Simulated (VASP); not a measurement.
A run of VASP 6.6.1:

File POSCAR:

```
SnO2
1.0
    3.0008566261      0.0000000000      0.0000000000
   -1.5004283130      2.6518551748      0.0000000000
    0.0000000000      0.0000000000     28.8864204808
Sn O
1 2
Direct
    0.3345361854      0.6690723708      0.3115650832
    0.6660652406      0.3321304813      0.3534883141
    0.6660652406      0.3321304813      0.2696418523
```

File INCAR.step1:

```
SYSTEM = SnO2
  PREC = Accurate
  ENCUT = 520
  EDIFF = 1E-5
  ISMEAR = 0
  SIGMA = 0.01
  LREAL = .FALSE.
  LASPH = .TRUE.
  NELM = 60
  ALGO = Normal
  ISIF = 2
  LWAVE = .TRUE.
  LDIPOL = .TRUE.
  IDIPOL = 3
  DIPOL = 0.5 0.5 0.312
  GGA = PE
  NBANDS = 20
```

The input INCAR.step2:

```
SYSTEM = SnO2
  PREC = Accurate
  ENCUT = 520
  EDIFF = 1E-7
  ISMEAR = 0
  SIGMA = 0.01
  LREAL = .FALSE.
  LASPH = .TRUE.
  NELM = 60
  ALGO = Normal
  ISIF = 2
  LWAVE = .FALSE.
  LCHARG = .TRUE.
  LDIPOL = .TRUE.
  IDIPOL = 3
  DIPOL = 0.5 0.5 0.312
  GGA = PE
  LHFCALC = .TRUE.
  HFSCREEN = 0.2079
  PRECFOCK = Normal
  LELF = .TRUE.
  LVHAR = .TRUE.
  LVACPOTAV = .TRUE.
  ISTART = 1
  NBANDS = 20
```

The input KPOINTS:

```
Automatic mesh
0
G
  6 6 1
  0 0 0
```

Potentials or basis: VASP PAW PBE potentials, release 64 (Sn_d, O).

Command:

```console
$ cat potpaw_PBE.64/Sn_d/POTCAR potpaw_PBE.64/O/POTCAR > POTCAR
$ cp INCAR.step1 INCAR
$ mpirun -np 1 vasp_std > vasp.out
$ cp INCAR.step2 INCAR
$ mpirun -np 1 vasp_std > vasp.out
```

Hardware: 1 thread of Intel(R) Xeon(R) Platinum 8375C CPU @ 2.90GHz (Ice Lake), on a shared host.

**Question.** How long does it take, and how much memory?

**Answer.** It took 2.1 h on 1 thread of Intel(R) Xeon(R) Platinum 8375C CPU @ 2.90GHz (Ice Lake), on a shared host, peak memory 0.52 GiB. Counts: k points 13.
